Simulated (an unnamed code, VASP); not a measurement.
## MgSnO2: VASP beside the unnamed code

File INCAR:

```
SYSTEM = MgSnO2
PREC = Accurate
ENCUT = 600
EDIFF = 1E-6
ISMEAR = 0
SIGMA = 0.1
LREAL = .False.
LASPH = .True.
NELM = 120
ALGO = Normal
ISIF = 2
LWAVE = .False.
LCHARG = .True.
GGA = PE
LELF = .True.
LVHAR = .True.
NBANDS = 22
GGA_COMPAT = .False.
```

Contents of KPOINTS:

```
Automatic mesh
0
Gamma
  6 6 4
  0 0 0
```

Contents of POSCAR:

```
MgSnO2
1.0
    3.5888175669      0.0000000000      0.0000000000
    0.0000000000      3.4320908210      0.0000000000
   -1.3247386245      0.0000000000      5.1412253594
Mg Sn O
1 1 2
Direct
    0.4994121583      0.0000000000      0.5061734796
    0.9892478463      0.5000000000      0.9659233306
    0.4192355805      0.5000000000      0.3084876595
    0.0921044149      0.0000000000      0.7194155302
```

Input for the unnamed code:

```yaml
crystal:
  lattice:
    - [3.5888175669, 0.0, 0.0]
    - [0.0, 3.432090821, 0.0]
    - [-1.3247386245, 0.0, 5.1412253594]
  atoms:
    - { symbol: Mg, position: [0.4994121583, 0.0, 0.5061734796] }
    - { symbol: Sn, position: [0.9892478463, 0.5, 0.9659233306] }
    - { symbol: O, position: [0.4192355805, 0.5, 0.3084876595] }
    - { symbol: O, position: [0.0921044149, 0.0, 0.7194155302] }
basis:
  ecutwfc: 420
kpoints:
  mp_grid: { grid: [6, 6, 4] }
hamiltonian:
  xc: pbe
scf:
  occupations: { method: gaussian, width: 0.1 }
  lower_state_search: "off"
output:
  forces: true
  stress: true
  eigenvalues: true
```

Change from the starting cell: the structure that the rattled cell fell into.

Alike in both runs: task single point; functional PBE; k mesh 6 × 6 × 4; occupations gaussian, width 0.1 eV; no spin polarisation.

|  | VASP | unnamed code |
| --- | --- | --- |
| version | VASP 6.6.1 | unnamed code |
| potentials or method | VASP PAW PBE potentials, release 64 (Mg, Sn_d, O) | scalar-relativistic, plane waves, PAW |
| plane-wave cutoff (eV) | 600 | 420 |
| valence electrons in the cell | 28 | 36 |

|  | VASP | unnamed code | unnamed code less VASP |
| --- | --- | --- | --- |
| gap on the k mesh at the Fermi level (eV) | 1.34 | 1.36 | +0.015 |
| least direct gap on the mesh (eV) | 1.85 | 1.87 | +0.014 |
| pressure (GPa) | -0.2 | 0.0 | +0.15 |
| rms of the force components (eV/Å) | 0.033 | 0.007 | -0.0264 |

Atom by atom the forces differ by 0.028 eV/Å (rms over components). VASP's potentials hold 28 valence electrons a cell and the unnamed code's 36, so a difference there can come from the potentials and not from the codes.

How long it took:

|  | VASP | unnamed code |
| --- | --- | --- |
| wall time | not given | 4.2 s |
| run on | 1 core | 1 thread |
| processor | Intel Xeon 8259CL | Intel Xeon 6975P-C (Granite Rapids) |
| launch command | `mpirun -np 1 vasp_std > vasp.out` | `dft run input.yaml --threads 1 --pin off --max-ram 2560MiB --backend cpu --events-out ev --progress --plain --runs-dir out` |

Each run was timed once on a shared host, so it is rough. A time includes anything else that the run computed. The unnamed code was a development build.
